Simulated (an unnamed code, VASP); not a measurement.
## One calculation of Pt, two programs

```
Pt
1.0
    -1.53471    1.53471    1.58422
     1.53471   -1.53471    1.58422
     1.63373    1.63373   -1.58422
Pt
1
Direct
  0.00000 0.00000 0.00000
```

Change from the starting cell: strain +0.0625 x Voigt [0, 0, 0, 0, 0, 1], atoms carried along.

Alike in both runs: task single point; functional PBEsol; k mesh 22 × 22 × 22; occupations gaussian, width 0.15 eV; no spin polarisation.

```csv
,VASP,unnamed code
version,VASP 6.6.1,unnamed code
potentials or method,"VASP PAW PBE potentials, release 64 (Pt)","scalar-relativistic, plane waves, PAW"
plane-wave cutoff (eV),520,420
valence electrons in the cell,10,18
```

The unnamed code gave:

- gap on the k mesh at the Fermi level (eV): none
- pressure (GPa): -9.6
- traceless stress, the component that is largest in VASP (GPa): -8.87

Task: What did VASP give for the same quantities?

Result: gap on the k mesh at the Fermi level (eV): none; pressure (GPa): -10.0; traceless stress, the component that is largest in VASP (GPa): -8.82.

VASP's potentials were made for PBE, not for PBEsol. A gap of «none» marks a metal or a gap that the smearing closes. VASP's potentials hold 10 valence electrons a cell and the unnamed code's 18, so a difference there can come from the potentials and not from the codes.

Spin-orbit coupling is off throughout.

How long it took:

|  | VASP | unnamed code |
| --- | --- | --- |
| wall time | not given | 17 s |
| run on | 1 core | 1 thread |
| processor | AMD EPYC 9R45 (Zen 5) | Intel Xeon Platinum 8259CL (Skylake/Cascade Lake) |
| launch command | `mpirun -np 1 vasp_std > vasp.out` | `dft run input.yaml --threads 1 --pin off --max-ram 2560MiB --backend cpu --events-out ev --progress --plain --runs-dir out` |

Each run was timed once on a shared host, so it is rough. A time includes anything else that the run computed. The unnamed code was a development build.
